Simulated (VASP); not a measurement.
Here is a VASP 6.6.1 calculation.

INCAR

```
SYSTEM = SbAs4Pd3S4
PREC = Accurate
ENCUT = 400
EDIFF = 1E-6
ISMEAR = -1
SIGMA = 0.05
LREAL = .False.
LASPH = .True.
NELM = 120
ALGO = Normal
ISIF = 2
LWAVE = .False.
LCHARG = .False.
GGA = PE
NBANDS = 52
GGA_COMPAT = .False.
```

Contents of KPOINTS:

```
regular mesh
0
Gamma
  3 3 3
  0 0 0
```

Contents of POSCAR:

```
SbAs4Pd3S4
1.0
    6.4494120000     -0.0912180000      0.0171520000
   -0.0912180000      6.1603080000     -0.0495970000
    0.0171520000     -0.0495970000      6.1822010000
Pd Sb As S
3 1 4 4
Direct
    0.0176704806      1.0101810360      0.9488971427
    0.5689494761      0.4862698906      0.9930613557
    0.0320229377      0.4792894045      0.4662839431
    0.5062699602      0.9945480723      0.4851404958
    0.5920369806      0.5893249139      0.6187985686
    0.8967192328      0.3619984662      0.1048271497
    0.1163344135      0.8955765124      0.3437579174
    0.3899581003      0.1575151966      0.8915444063
    0.3393524982      0.4681016840      0.3766456097
    0.0340434698      0.5814949091      0.8950816205
    0.9225728201      0.1050353702      0.6163071162
    0.5580996121      0.8637016474      0.0715252523
```

Potentials or basis: VASP PAW PBE potentials, release 64 (Pd, Sb, As, S).

Run with:

```console
$ cat potpaw_PBE.64/Pd/POTCAR potpaw_PBE.64/Sb/POTCAR potpaw_PBE.64/As/POTCAR potpaw_PBE.64/S/POTCAR > POTCAR
$ mpirun -np 1 vasp_std > vasp.out
```

Problem. Predict the largest force.

Solution. 4.778 eV/Å.

Problem. What does it give for the band gap on the k mesh?

Solution. Zero (an odd number of electrons rules out a gap without spin polarisation).

Problem. What does it give for the pressure?

Solution. 3.9 GPa.

Forces on the atoms (eV/Å):
```
Pd   0.338 -0.657  1.885
Pd  -1.690  0.523  0.325
Pd  -4.388  1.033  1.583
Sb   0.129  0.601  0.110
As   0.586 -0.146 -1.128
As  -0.403 -1.689  1.263
As  -1.132 -0.201  0.469
As   0.018 -1.570  0.316
S    4.486 -1.149 -0.786
S    1.631  2.054 -1.887
S    0.107 -0.003 -1.834
S    0.318  1.202 -0.316
```

Caveat: spin-orbit coupling is left out, which moves the levels of the heavy elements; an odd number of electrons without spin polarisation forces a metal; a magnetic or distorted state may lie lower.

Time and hardware: the PBE single point behind this (12 atoms in its input) took 2.8 min on one MPI rank of Intel Xeon 8481C. The host was shared with other jobs, which can slow a run.
